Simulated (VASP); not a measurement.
# K2Ru in VASP: single point with PBE

Aim: the single point of K2Ru with PBE.

Program: VASP 6.6.1. These are calculated values, not measurements. Logs are shortened: lines on timing, memory, paths and dates and some standing lists are left out, and cuts for length are marked.

### 1 The cell of the first run

The cell holds a sheet with vacuum, 3 atoms: a = 6.011 Å, b = 6.011 Å, c = 24.901 Å, α = 90.00°, β = 90.00°, γ = 90.00°.

The cell was generated, and may not be a known phase.

### 2 Single point, PBE

INCAR

```
  ALGO = Normal
  DIPOL = 0.5 0.5 0.298
  EDIFF = 1E-6
  ENCUT = 400
  GGA = PE
  GGA_COMPAT = False
  IDIPOL = 3
  ISIF = 2
  ISMEAR = 0
  LASPH = True
  LCHARG = True
  LDIPOL = True
  LELF = True
  LREAL = False
  LVACPOTAV = True
  LVHAR = True
  LWAVE = False
  NBANDS = 23
  NELM = 120
  NELMDL = -8
  PREC = Accurate
  SIGMA = 0.1
```

KPOINTS

```
k-points
0
Gamma
  8 8 1
```

POSCAR

```
K2Ru
1.0
    6.0108773306      0.0000000000      0.0000000000
    0.0000000000      6.0108773306      0.0000000000
    0.0000000000      0.0000000000     24.9006598000
K Ru
2 1
Direct
    0.0000000000      0.5000000000      0.2975095772
    0.5000000000      0.0000000000      0.2975095772
    0.0000000000      0.0000000000      0.2975208518
```

Potentials or basis: VASP PAW PBE potentials, release 64 (K_sv, Ru_pv).

On the command line:

```console
$ cat potpaw_PBE.64/K_sv/POTCAR potpaw_PBE.64/Ru_pv/POTCAR > POTCAR
$ mpirun -np 1 vasp_std > vasp.out
```

OUTCAR:

```text
EDIFF = 1E-6
   ENCUT = 400
   GGA = PE
   ISIF = 2
   ISMEAR = 0
   LASPH = True
   LREAL = False
   NELM = 120
   NELMDL = -8
   PREC = Accurate

 ion  position               nearest neighbor table
   1  0.000  0.500  0.298-   3 3.01   3 3.01
   2  0.500  0.000  0.298-   3 3.01   3 3.01
   3  0.000  0.000  0.298-   1 3.01   2 3.01   1 3.01   2 3.01

  LATTYP: Found a simple tetragonal cell.
 ALAT       =     6.0108773306
 C/A-ratio  =     4.1425998952

  Lattice vectors:

 A1 = (   6.0108773306,   0.0000000000,   0.0000000000)
 A2 = (   0.0000000000,   6.0108773306,   0.0000000000)
 A3 = (   0.0000000000,   0.0000000000,  24.9006598000)

Analysis of symmetry for initial positions (statically):
=====================================================================
 Subroutine PRICEL returns:
 Original cell was already a primitive cell.

 Routine SETGRP: Setting up the symmetry group for a
 simple tetragonal supercell.

 Subroutine GETGRP returns: Found  8 space group operations
 (whereof  8 operations were pure point group operations)
 out of a pool of 16 trial point group operations.

The static configuration has the point symmetry C_4v.

Analysis of symmetry for dynamics (positions and initial velocities):
=====================================================================
 Subroutine PRICEL returns:
 Original cell was already a primitive cell.

 Routine SETGRP: Setting up the symmetry group for a
 simple tetragonal supercell.

 Subroutine GETGRP returns: Found  8 space group operations
 (whereof  8 operations were pure point group operations)
 out of a pool of 16 trial point group operations.

The dynamic configuration has the point symmetry C_4v.

 Subroutine INISYM returns: Found  8 space group operations
 (whereof  8 operations are pure point group operations),
 and found     1 'primitive' translations

----------------------------------------------------------------------------------------

                                     Primitive cell

  volume of cell :     899.6769

  direct lattice vectors                    reciprocal lattice vectors
     6.010877331  0.000000000  0.000000000     0.166365065  0.000000000  0.000000000
     0.000000000  6.010877331  0.000000000     0.000000000  0.166365065  0.000000000
     0.000000000  0.000000000 24.900659800     0.000000000  0.000000000  0.040159578

  length of vectors
[... 78 lines left out ...]
   IBRION =     -1    ionic relax: 0-MD 1-quasi-New 2-CG
   NFREE  =      0    steps in history (QN), initial steepest desc. (CG)
   ISIF   =      2    stress and relaxation
   ISYM   =      2    0-nonsym 1-usesym 2-fastsym
   POTIM  = 0.5000    time-step for ionic-motion
   TEBEG  =    0.0;   TEEND  =   0.0 temperature during run
   PSTRESS=    0.0 pullay stress
   NELECT =      32.0000    total number of electrons
   NUPDOWN=      -1.0000    fix difference up-down
   EMIN   =  10.00;   EMAX   =-10.00  energy-range for DOS
   EFERMI =   0.00;   METHOD = LEGACY
   ISMEAR =     0;   SIGMA  =   0.10  broadening in eV -4-tet -1-fermi 0-gaus
   EFERMI_NEDOS =   21; number of points for ismear=-14 and -15
   IALGO  =     38    algorithm
   IMIX   =      4    mixing-type and parameters
     AMIX     =   0.40;   BMIX     =  1.00
     AMIX_MAG =   1.60;   BMIX_MAG =  1.00
  volume/ion in A,a.u.               =     299.89      2023.77
  Fermi-wavevector in a.u.,A,eV,Ry     =   0.538389  1.017407  3.943818  0.289862
  Thomas-Fermi vector in A             =   1.564595
   LORBIT       =      0    0 simple, 1 ext, 2 COOP (PROOUT), +10 PAW based schemes
   GGA     = PE    functional components
   LHFCALC =     F    Hartree Fock is set to
   AEXX    =    0.0000 exact exchange contribution
   IVDW    =     0    specifies the selected vdW correction
   LEPSILON=     F    determine dielectric tensor
   LRPA    =     F    only Hartree local field effects (RPA)
 non-spin polarized calculation
 Gauss-broadening in eV      SIGMA  =   0.10
  energy-cutoff  :      400.00
  volume of cell :      899.68
 maximum number of plane-waves:     16404
 NGX is ok and might be reduce to    40

 dipolmoment           0.000000      0.000000     -0.000297 electrons x Angstroem

 number of electron      31.9999978 magnetization

 dipolmoment           0.000000      0.000000      0.000097 electrons x Angstroem

 Free energy of the ion-electron system (eV)
  ---------------------------------------------------
  ext. energy  EPLUGINS =         0.00000000
  ---------------------------------------------------
  free energy    TOTEN  =        -5.48891324 eV

  energy without entropy =       -5.38452803  energy(sigma->0) =       -5.43672064

 E-fermi :  -2.5725     XC(G=0):  -1.4913

 val. band max:       -2.5727433292   @ k =   0.5000   0.2500   0.0000
 cond. band min:      -2.5521681835   @ k =   0.5000   0.5000   0.0000
 fundamental gap:      0.0205751457
 Fermi energy:        -2.5724913879

 k-point     1 :       0.0000    0.0000    0.0000
  band No.  band energies     occupation
      1     -43.3992      2.00000
      2     -43.2936      2.00000
      3     -43.2936      2.00000
      4     -33.6635      2.00000
      5     -33.6529      2.00000
      6     -17.2457      2.00000
[... 379 lines left out ...]
     22       0.5335      0.00000
     23       1.4355      0.00000

------------------------ aborting loop because EDIFF is reached ----------------------------------------

 vacuum level on the upper side and lower side of the slab       (xc-potential included)        -0.161        -0.159

  FORCE on cell =-STRESS in cart. coord.  units (eV):
  Direction    XX          YY          ZZ          XY          YZ          ZX
  --------------------------------------------------------------------------------------
  -------------------------------------------------------------------------------------
  Total        0.5698647      0.5698647     -0.1034969      0.0000000      0.0000000      0.0000000
  in kB        1.0148357      1.0148357     -0.1843110      0.0000000      0.0000000      0.0000000
  external PRESSURE =       0.6151201 kB  Pullay stress =       0.0000000 kB

 VOLUME and BASIS-vectors are now :
 -----------------------------------------------------------------------------
  energy-cutoff  :      400.00
  volume of cell :      899.68
      direct lattice vectors                 reciprocal lattice vectors
     6.010877331  0.000000000  0.000000000     0.166365065  0.000000000  0.000000000
     0.000000000  6.010877331  0.000000000     0.000000000  0.166365065  0.000000000
     0.000000000  0.000000000 24.900659800     0.000000000  0.000000000  0.040159578

 POSITION                                       TOTAL-FORCE (eV/Angst)
 -----------------------------------------------------------------------------------
      0.00000      3.00544      7.40818         0.000000     -0.000000      0.000131
      3.00544      0.00000      7.40818         0.000000      0.000000      0.000131
      0.00000      0.00000      7.40847         0.000000     -0.000000     -0.000262
 -----------------------------------------------------------------------------------
    total drift:                                0.000000      0.000000     -0.000541

  FREE ENERGIE OF THE ION-ELECTRON SYSTEM (eV)
  ---------------------------------------------------
  free  energy   TOTEN  =        -5.4889132413 eV

  energy  without entropy=       -5.3845280293  energy(sigma->0) =       -5.43672064

 vacuum level on the upper side and lower side of the slab         0.618         0.618
```

Run time: 8.5 min. Hardware: 1 thread of Intel Xeon (Emerald Rapids), shared host; peak memory 0.65 GiB.

What came out:

| Quantity | Value |
| --- | --- |
| Free energy | -5.4889 eV |
| Band gap on the k mesh | zero (bands 16 and 17 overlap by 0.25 eV) |
| Work function of the upper face | 3.19 eV |
| Work function of the lower face | 3.19 eV |

Levels at points of the mesh, in eV from the Fermi level:
```
           k point  band 13  band 14  band 15  band 16  band 17  band 18  band 19  band 20
(0.00, 0.00, 0.00)    -0.40    -0.40    -0.17    -0.17    -0.07     1.44     1.89     2.82
(0.50, 0.00, 0.00)    -0.28    -0.15    -0.08    -0.04     0.16     0.66     1.97     2.83
(0.50, 0.50, 0.00)    -0.05    -0.05     0.02     0.18     0.25     1.35     1.35     2.18
```

The gap in the log of VASP goes by the Fermi energy; the results here count the filled bands.